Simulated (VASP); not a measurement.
A run of VASP 6.6.1 is set up as follows.

The input POSCAR:

```
WS2
1.0
    3.2765282495      0.0000000000      0.0000000000
   -1.6382641248      2.8375567003      0.0000000000
    0.0000000000      0.0000000000     16.6458069207
W S
1 2
Direct
    0.3333333333      0.6666666667      0.0000000000
    0.6666666667      0.3333333333      0.9081801431
    0.6666666667      0.3333333333      0.0918198569
```

INCAR.step1

```
  PREC = Accurate
  ENCUT = 520
  ISMEAR = 0
  SIGMA = 0.02
  LREAL = False
  LASPH = True
  NELM = 60
  NBANDS = 20
  GGA = PE
  ALGO = Normal
  EDIFF = 1E-4
  LWAVE = True
  LCHARG = False
```

INCAR.step2

```
  PREC = Accurate
  ENCUT = 520
  EDIFF = 1E-7
  ISMEAR = 0
  SIGMA = 0.02
  LREAL = False
  LASPH = True
  NELM = 60
  ALGO = Normal
  ISIF = 2
  LWAVE = False
  LCHARG = False
  METAGGA = R2SCAN
  LMIXTAU = True
  NBANDS = 20
  ISTART = 1
```

KPOINTS

```
Automatic mesh
0
Gamma
  12 12 2
```

Potentials or basis: VASP PAW PBE potentials, release 64 (W_sv, S).

Run with:

```bash
$ cat potpaw_PBE.64/W_sv/POTCAR potpaw_PBE.64/S/POTCAR > POTCAR
$ cp INCAR.step1 INCAR
$ mpirun -np 1 vasp_std > vasp.out
$ cp INCAR.step2 INCAR
$ mpirun -np 1 vasp_std > vasp.out
```

Question: Predict the largest force.

Answer: 0.016 eV/Å.

Question: What does it give for the band gap on the k mesh?

Answer: 1.17 eV (least direct gap 1.56 eV).

Forces in eV/Å, atoms in the order of the input:
```
W    0.000  0.000  0.000
S    0.000  0.000 -0.016
S    0.000  0.000  0.016
```

Caveat: there is no dipole correction, which matters where the two faces differ; the PAW data sets were made with another functional, which shifts forces and pressure a little; spin-orbit coupling is left out, which moves the levels of the heavy elements.

Cost: the r2SCAN single point behind this (3 atoms in its input) took 3.1 min of wall time on one MPI rank of Intel Xeon 6975P-C (Granite Rapids). The host was shared with other jobs.
